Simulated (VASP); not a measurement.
Write the native input for VASP 6.6.1 that does the following.

| Item | Value |
| --- | --- |
| Task | single point |
| Functional | PBE |
| Potentials or basis | VASP PAW PBE potentials, release 64 (Cd, Cr_pv) |
| Cutoff | 500 eV |
| k mesh | 3 × 3 × 3 |
| Occupations | fermi-dirac, width 0.15 eV |
| Spin | no spin polarisation |
| Dipole correction | no |
| Further INCAR settings | ALGO = Normal; EDIFF = 1e-06; NBANDS = 19 |

The structure of CrCd lies in POSCAR:

```
CrCd
1.0
    3.2286390000      0.0213340000      0.0842360000
    0.0213340000      3.4913380000      0.0395200000
    0.0842360000      0.0395200000      3.3438600000
Cd Cr
1 1
Direct
    0.4202170000      0.9491910000      0.6109340000
    0.9183460000      1.4602960000      1.0981380000
```

These files were run (other wordings do the same):

INCAR

```
SYSTEM = CrCd
ALGO     = Normal         ! electronic algorithm
EDIFF    = 1E-6           ! SCF threshold, eV
ENCUT    = 500            ! plane-wave cutoff, eV
GGA      = PE             ! functional
GGA_COMPAT= .False.      
ISIF     = 2              ! what is computed and relaxed
ISMEAR   = -1             ! smearing method
LASPH    = .True.         ! aspherical terms in the spheres
LCHARG   = .False.        ! write CHGCAR
LREAL    = .False.        ! projectors in reciprocal space
LWAVE    = .False.        ! write WAVECAR
NBANDS   = 19             ! bands
NELM     = 120            ! most SCF steps
PREC     = Accurate       ! precision mode
SIGMA    = 0.15           ! smearing width, eV
```

KPOINTS

```
k-points
0
Gamma
  3 3 3
  0 0 0
```

Potentials or basis: VASP PAW PBE potentials, release 64 (Cd, Cr_pv).

Command:

```console
$ cat potpaw_PBE.64/Cd/POTCAR potpaw_PBE.64/Cr_pv/POTCAR > POTCAR
$ mpirun -np 1 vasp_std > vasp.out
```

Results of the run:

```json
{
  "Pressure": "-12.1 GPa",
  "Largest force": "0.260 eV/Å",
  "Band gap on the k mesh": "zero (band 12 reaches 4.86 eV, above the bottom of band 13 at 4.31 eV)"
}
```

Caveat: the k points lie up to 0.65 Å⁻¹ apart.

It took 17 s on 1 thread of AMD EPYC 7571 (shared host), peak memory 0.11 GiB.
